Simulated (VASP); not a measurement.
# Mn (P6/mmm) in VASP: a series of runs

The runs below take Mn through single point, with revPBE.

All numbers are computed with VASP 6.6.1; they aren't measurements. Logs are shortened: lines on timing, memory, paths and dates and some standing lists are left out, and cuts for length are marked.

**1. The cell of the first run**

It takes space group P6/mmm (No. 191, hexagonal). The conventional cell has a = 3.762 Å, b = 3.762 Å, c = 2.359 Å, α = 90.00°, β = 90.00°, γ = 120.00°. Mn (site symmetry 6/mmm) has 14 Mn at 2.36 to 2.47 Å within 3.1 Å. Within 2.9 Å of Mn (site symmetry -6m2) lie 11 Mn at 2.17 to 2.47 Å.

This isn't the form of Mn at room conditions, which is a 58-atom cubic cell.

**2. Single point, revPBE (9.64 Å³/atom)**

The input, INCAR:

```
SYSTEM = Mn
ALGO = Normal
EDIFF = 1E-6
ENCUT = 680
GGA = RE
GGA_COMPAT = .FALSE.
ISIF = 2
ISMEAR = -1
LASPH = .TRUE.
LCHARG = .FALSE.
LREAL = .FALSE.
LWAVE = .FALSE.
NBANDS = 30
NELM = 120
PREC = Accurate
SIGMA = 0.1
```

The input, KPOINTS:

```
k-points
0
G
  10 10 14
  0 0 0
```

The input, POSCAR:

```
Mn
1.0
    3.7622883471      0.0000000000      0.0000000000
   -1.8811441735      3.2582372850      0.0000000000
    0.0000000000      0.0000000000      2.3586931756
Mn
3
Direct
    0.0000000000      0.0000000000      0.0000000000
    0.3333333333      0.6666666667      0.5000000000
    0.6666666667      0.3333333333      0.5000000000
```

Potentials or basis: VASP PAW PBE potentials, release 64 (Mn_sv).

Started as:

```
> cat potpaw_PBE.64/Mn_sv/POTCAR > POTCAR
> mpirun -np 1 vasp_std > vasp.out
```

OUTCAR:

```text
SYSTEM = Mn
   EDIFF = 1E-6
   ENCUT = 680
   GGA = RE
   ISIF = 2
   ISMEAR = -1
   LASPH = .TRUE.
   LREAL = .FALSE.
   NELM = 120
   PREC = Accurate

 ion  position               nearest neighbor table
   1  0.000  0.000  0.000-   2 2.47   3 2.47   2 2.47   3 2.47   3 2.47   3 2.47   2 2.47   2 2.47
                             3 2.47   3 2.47   2 2.47   2 2.47
   2  0.333  0.667  0.500-   3 2.17   3 2.17   3 2.17   1 2.47   1 2.47   1 2.47   1 2.47   1 2.47
                             1 2.47
   3  0.667  0.333  0.500-   2 2.17   2 2.17   2 2.17   1 2.47   1 2.47   1 2.47   1 2.47   1 2.47
                             1 2.47

  LATTYP: Found a hexagonal cell.
 ALAT       =     3.7622883471
 C/A-ratio  =     0.6269304631

  Lattice vectors:

 A1 = (   3.7622883471,   0.0000000000,   0.0000000000)
 A2 = (  -1.8811441735,   3.2582372850,   0.0000000000)
 A3 = (   0.0000000000,   0.0000000000,   2.3586931756)

Analysis of symmetry for initial positions (statically):
=====================================================================
 Subroutine PRICEL returns:
 Original cell was already a primitive cell.

 Routine SETGRP: Setting up the symmetry group for a
 hexagonal supercell.

 Subroutine GETGRP returns: Found 24 space group operations
 (whereof 24 operations were pure point group operations)
 out of a pool of 24 trial point group operations.

The static configuration has the point symmetry D_6h.

Analysis of symmetry for dynamics (positions and initial velocities):
=====================================================================
 Subroutine PRICEL returns:
 Original cell was already a primitive cell.

 Routine SETGRP: Setting up the symmetry group for a
 hexagonal supercell.

 Subroutine GETGRP returns: Found 24 space group operations
 (whereof 24 operations were pure point group operations)
 out of a pool of 24 trial point group operations.

The dynamic configuration has the point symmetry D_6h.

 Subroutine INISYM returns: Found 24 space group operations
 (whereof 24 operations are pure point group operations),
 and found     1 'primitive' translations

----------------------------------------------------------------------------------------

                                     Primitive cell

  volume of cell :      28.9139

  direct lattice vectors                    reciprocal lattice vectors
     3.762288347  0.000000000  0.000000000     0.265795683  0.153457209  0.000000000
    -1.881144174  3.258237285  0.000000000     0.000000000  0.306914418  0.000000000
     0.000000000  0.000000000  2.358693176     0.000000000  0.000000000  0.423963579

  length of vectors
     3.762288347  3.762288347  2.358693176     0.306914418  0.306914418  0.423963579

  position of ions in fractional coordinates (direct lattice)
     0.000000000  0.000000000  0.000000000
     0.333333333  0.666666667  0.500000000
     0.666666667  0.333333333  0.500000000

  ion indices of the primitive-cell ions
   primitive index   ion index
                 1           1
                 2           2
                 3           3

----------------------------------------------------------------------------------------

 KPOINTS: k-points

Automatic generation of k-mesh.
 Grid dimensions read from file:
 generate k-points for:   10   10   14

 Generating k-lattice:

  Cartesian coordinates                     Fractional coordinates (reciprocal lattice)
     0.026579568  0.015345721  0.000000000     0.100000000  0.000000000  0.000000000
     0.000000000  0.030691442  0.000000000     0.000000000  0.100000000  0.000000000
     0.000000000  0.000000000  0.030283113     0.000000000  0.000000000  0.071428571

  Length of vectors
     0.030691442  0.030691442  0.030283113

  Shift w.r.t. Gamma in fractional coordinates (k-lattice)
     0.000000000  0.000000000  0.000000000

 Subroutine IBZKPT returns following result:
 ===========================================

 Found    112 irreducible k-points:

 Following reciprocal coordinates:
            Coordinates               Weight
  0.000000  0.000000  0.000000      1.000000
  0.100000  0.000000  0.000000      6.000000
  0.200000  0.000000  0.000000      6.000000
  0.300000 -0.000000  0.000000      6.000000
  0.400000  0.000000  0.000000      6.000000
  0.500000  0.000000  0.000000      3.000000
[... 16 lines left out ...]
  0.300000  0.100000  0.071429     24.000000
  0.400000  0.100000  0.071429     24.000000
 [... further k-points ...]
   k-points           NKPTS =    112   k-points in BZ     NKDIM =    112   number of bands    NBANDS=     30
   number of dos      NEDOS =    301   number of ions     NIONS =      3
   total plane-waves  NPLWV =  20480
   dimension x,y,z NGX =    32 NGY =   32 NGZ =   20
   dimension x,y,z NGXF=    64 NGYF=   64 NGZF=   40
   ions per type =               3
   NGX,Y,Z   is equivalent  to a cutoff of  14.14, 14.14, 14.10 a.u.
   NGXF,Y,Z  is equivalent  to a cutoff of  28.28, 28.28, 28.19 a.u.
 SYSTEM =  Mn
   PREC   = accura    normal or accurate (medium, high low for compatibility)
   ISTART =      0    job   : 0-new  1-cont  2-samecut
   ICHARG =      2    charge: 1-file 2-atom 10-const
   ISPIN  =      1    spin polarized calculation?
   LNONCOLLINEAR =      F non collinear calculations
   LSORBIT =      F    spin-orbit coupling
   LASPH  =      T    aspherical Exc in radial PAW
   ENCUT  =  680.0 eV  49.98 Ry    7.07 a.u.   8.00  8.00  5.02*2*pi/ulx,y,z
   NELM   =    120;   NELMIN=  2; NELMDL= -5     # of ELM steps
   EDIFF  = 0.1E-05   stopping-criterion for ELM
   LREAL  =      F    real-space projection
   EDIFFG = 0.1E-04   stopping-criterion for IOM
   NSW    =      0    number of steps for IOM
   IBRION =     -1    ionic relax: 0-MD 1-quasi-New 2-CG
   NFREE  =      0    steps in history (QN), initial steepest desc. (CG)
   ISIF   =      2    stress and relaxation
   ISYM   =      2    0-nonsym 1-usesym 2-fastsym
   POTIM  = 0.5000    time-step for ionic-motion
   TEBEG  =    0.0;   TEEND  =   0.0 temperature during run
   PSTRESS=    0.0 pullay stress
   NELECT =      45.0000    total number of electrons
   NUPDOWN=      -1.0000    fix difference up-down
   EMIN   =  10.00;   EMAX   =-10.00  energy-range for DOS
   EFERMI =   0.00;   METHOD = LEGACY
   ISMEAR =    -1;   SIGMA  =   0.10  broadening in eV -4-tet -1-fermi 0-gaus
   EFERMI_NEDOS =   21; number of points for ismear=-14 and -15
   IALGO  =     38    algorithm
   IMIX   =      4    mixing-type and parameters
     AMIX     =   0.40;   BMIX     =  1.00
     AMIX_MAG =   1.60;   BMIX_MAG =  1.00
  volume/ion in A,a.u.               =       9.64        65.04
  Fermi-wavevector in a.u.,A,eV,Ry     =   1.897188  3.585165 48.971728  3.599320
  Thomas-Fermi vector in A             =   2.937034
   LORBIT       =      0    0 simple, 1 ext, 2 COOP (PROOUT), +10 PAW based schemes
   GGA     = RE    functional components
   LHFCALC =     F    Hartree Fock is set to
   AEXX    =    0.0000 exact exchange contribution
   IVDW    =     0    specifies the selected vdW correction
   LEPSILON=     F    determine dielectric tensor
   LRPA    =     F    only Hartree local field effects (RPA)
 non-spin polarized calculation
  energy-cutoff  :      680.00
  volume of cell :       28.91
 maximum number of plane-waves:      1182
 NGX is ok and might be reduce to    32
   NGX = 15   NGY = 15   NGZ = 11

 number of electron      45.0000021 magnetization

 Free energy of the ion-electron system (eV)
  ---------------------------------------------------
  ext. energy  EPLUGINS =         0.00000000
  ---------------------------------------------------
  free energy    TOTEN  =       -25.32443657 eV

  energy without entropy =      -25.22929821  energy(sigma->0) =      -25.27686739

 E-fermi :  15.9785     XC(G=0): -14.7200

 val. band max:       15.9764905602   @ k =   0.0000   0.0000   0.0714
 cond. band min:      15.9819464647   @ k =   0.0000   0.0000   0.0000
 fundamental gap:      0.0054559045
 Fermi energy:        15.9784878661

 k-point     1 :       0.0000    0.0000    0.0000
  band No.  band energies     occupation
      1     -63.5083      2.00000
      2     -63.1346      2.00000
      3     -63.1163      2.00000
      4     -32.4755      2.00000
      5     -32.4755      2.00000
      6     -32.0374      2.00000
[... 22 lines left out ...]
     29      25.6386      0.00000
     30      25.6747      0.00000

 k-point     2 :       0.1000    0.0000    0.0000
  band No.  band energies     occupation
      1     -63.4990      2.00000
      2     -63.1421      2.00000
      3     -63.1185      2.00000
      4     -32.5055      2.00000
      5     -32.4820      2.00000
      6     -32.0004      2.00000
[... 22 lines left out ...]
     29      23.7176      0.00000
     30      23.9446      0.00000

 k-point     3 :       0.2000    0.0000    0.0000
  band No.  band energies     occupation
      1     -63.4723      2.00000
      2     -63.1637      2.00000
      3     -63.1244      2.00000
      4     -32.5692      2.00000
      5     -32.4772      2.00000
      6     -31.9159      2.00000
[... 22 lines left out ...]
     29      21.7807      0.00000
     30      22.3078      0.00000

 k-point     4 :       0.3000   -0.0000    0.0000
  band No.  band energies     occupation
      1     -63.4324      2.00000
      2     -63.1976      2.00000
      3     -63.1318      2.00000
      4     -32.6318      2.00000
      5     -32.4310      2.00000
      6     -31.8200      2.00000
[... 22 lines left out ...]
     29      20.1017      0.00000
     30      20.7661      0.00000

 k-point     5 :       0.4000    0.0000    0.0000
  band No.  band energies     occupation
      1     -63.3873      2.00000
      2     -63.2378      2.00000
      3     -63.1376      2.00000
      4     -32.6748      2.00000
      5     -32.3418      2.00000
      6     -31.8964      2.00000
[... 22 lines left out ...]
     29      18.7805      0.00000
     30      19.3572      0.00000
[... 526 lines left out ...]
     29      22.6175      0.00000
     30      22.6792      0.00000

 k-point    22 :       0.2000    0.1000    0.0714
  band No.  band energies     occupation
      1     -63.4419      2.00000
      2     -63.1793      2.00000
      3     -63.1266      2.00000
      4     -32.5893      2.00000
      5     -32.4626      2.00000
      6     -31.8541      2.00000
[... 22 lines left out ...]
     29      20.9092      0.00000
     30      21.3225      0.00000

 k-point    23 :       0.3000    0.1000    0.0714
  band No.  band energies     occupation
      1     -63.3990      2.00000
      2     -63.2162      2.00000
      3     -63.1337      2.00000
      4     -32.6342      2.00000
      5     -32.3971      2.00000
      6     -31.8526      2.00000
[... 22 lines left out ...]
     29      19.4265      0.00000
     30      20.0505      0.00000

 k-point    24 :       0.4000    0.1000    0.0714
  band No.  band energies     occupation
      1     -63.3587      2.00000
      2     -63.2527      2.00000
      3     -63.1381      2.00000
      4     -32.6596      2.00000
      5     -32.3054      2.00000
      6     -31.9955      2.00000
[... 22 lines left out ...]
     29      18.4024      0.00000
     30      18.9689      0.00000

 [... further k-points ...]
[... 5 lines left out ...]
  --------------------------------------------------------------------------------------
  -------------------------------------------------------------------------------------
  Total        7.7759115      7.7759115      7.2766892      0.0000000     -0.0000000     -0.0000000
  in kB      430.8793253    430.8793253    403.2163818      0.0000000     -0.0000000     -0.0000000
  external PRESSURE =     421.6583441 kB  Pullay stress =       0.0000000 kB

 VOLUME and BASIS-vectors are now :
 -----------------------------------------------------------------------------
  energy-cutoff  :      680.00
  volume of cell :       28.91
      direct lattice vectors                 reciprocal lattice vectors
     3.762288347  0.000000000  0.000000000     0.265795683  0.153457209  0.000000000
    -1.881144174  3.258237285  0.000000000     0.000000000  0.306914418  0.000000000
     0.000000000  0.000000000  2.358693176     0.000000000  0.000000000  0.423963579

 POSITION                                       TOTAL-FORCE (eV/Angst)
 -----------------------------------------------------------------------------------
      0.00000      0.00000      0.00000        -0.000000      0.000000      0.000000
     -0.00000      2.17216      1.17935        -0.000000      0.000000      0.000000
      1.88114      1.08608      1.17935         0.000000     -0.000000     -0.000000
 -----------------------------------------------------------------------------------
    total drift:                               -0.000000      0.000000      0.000000

  FREE ENERGIE OF THE ION-ELECTRON SYSTEM (eV)
  ---------------------------------------------------
  free  energy   TOTEN  =       -25.3244365744 eV

  energy  without entropy=      -25.2292982084  energy(sigma->0) =      -25.27686739
```

Run time: 59 s. Hardware: 1 thread of Intel Xeon 6975P-C (Granite Rapids), shared host; peak memory 0.22 GiB.

Results:

- Free energy: -25.3244 eV
- Pressure: 42.2 GPa
- Band gap on the k mesh: zero (an odd number of electrons rules out a gap without spin polarisation)

Stress tensor (GPa, compression positive):
```
43.09  0.00  0.00
 0.00 43.09  0.00
 0.00  0.00 40.32
```

Caveat: the cell stands under pressure; the PAW data sets were made with another functional, which shifts forces and pressure a little; the run has no spin polarisation. Spin polarisation is off, so any magnetic state and its effect on volume and gap are missing.

**3. Single point, revPBE, collinear spin, ferromagnetic start (11.82 Å³/atom)**

This run uses another cell than the first one, of 11.82 Å³/atom.

The input, INCAR:

```
PREC = Accurate ; ENCUT = 520
EDIFF = 1E-7 ; ISMEAR = -1
SIGMA = 0.05 ; LREAL = False
LASPH = True ; NELM = 150
ALGO = Normal ; ISIF = 2
LWAVE = False ; LCHARG = True
ISPIN = 2 ; MAGMOM = 3 3 3
LORBIT = 11 ; LMAXMIX = 4
GGA = RE ; LELF = True
LVHAR = True ; NBANDS = 30
```

The input, KPOINTS:

```
Automatic mesh
0
Gamma
  11 11 14
```

The input, POSCAR:

```
Mn
1.0
    4.0236338572      0.0000000000      0.0000000000
   -2.0118169286      3.4845691359      0.0000000000
    0.0000000000      0.0000000000      2.5285278893
Mn
3
Direct
    0.0000000000      0.0000000000      0.0000000000
    0.3333333333      0.6666666667      0.5000000000
    0.6666666667      0.3333333333      0.5000000000
```

Potentials or basis: VASP PAW PBE potentials, release 64 (Mn_pv).

Started as:

```
> cat potpaw_PBE.64/Mn_pv/POTCAR > POTCAR
> mpirun -np 1 vasp_std > vasp.out
```

It took 5.3 min on 1 thread of Oxide Virtual Turin-like, shared host; peak memory 0.26 GiB.

Results (log left out):

```yaml
Free_energy: -25.2757 eV
Pressure: -17.0 GPa
Net_moment: 0.00 μB per cell
Valence_electrons_inside_the_program's_atomic_spheres: Mn 11.76, 11.86 (each value once)
```

Stress tensor (GPa, compression positive):
```
-17.47   0.00   0.00
  0.00 -17.47   0.00
  0.00   0.00 -16.08
```

Levels at points of the mesh, in eV from the Fermi level:
Spin up:
```tsv
k point	band 17	band 18	band 19	band 20	band 21	band 22
(0.00, 0.00, 0.00)	-0.96	-0.44	-0.44	-0.06	-0.06	0.03
(0.00, 0.00, 0.50)	-0.63	-0.51	-0.51	1.23	1.23	1.57
```
Spin down:
| k point | band 17 | band 18 | band 19 | band 20 | band 21 | band 22 |
| --- | --- | --- | --- | --- | --- | --- |
| (0.00, 0.00, 0.00) | -0.96 | -0.44 | -0.44 | -0.06 | -0.06 | 0.03 |
| (0.00, 0.00, 0.50) | -0.63 | -0.51 | -0.51 | 1.23 | 1.23 | 1.57 |

Caveat: the cell stands under tension; the moments typed at the start vanished in this run; the PAW data sets were made with another functional, which shifts forces and pressure a little.
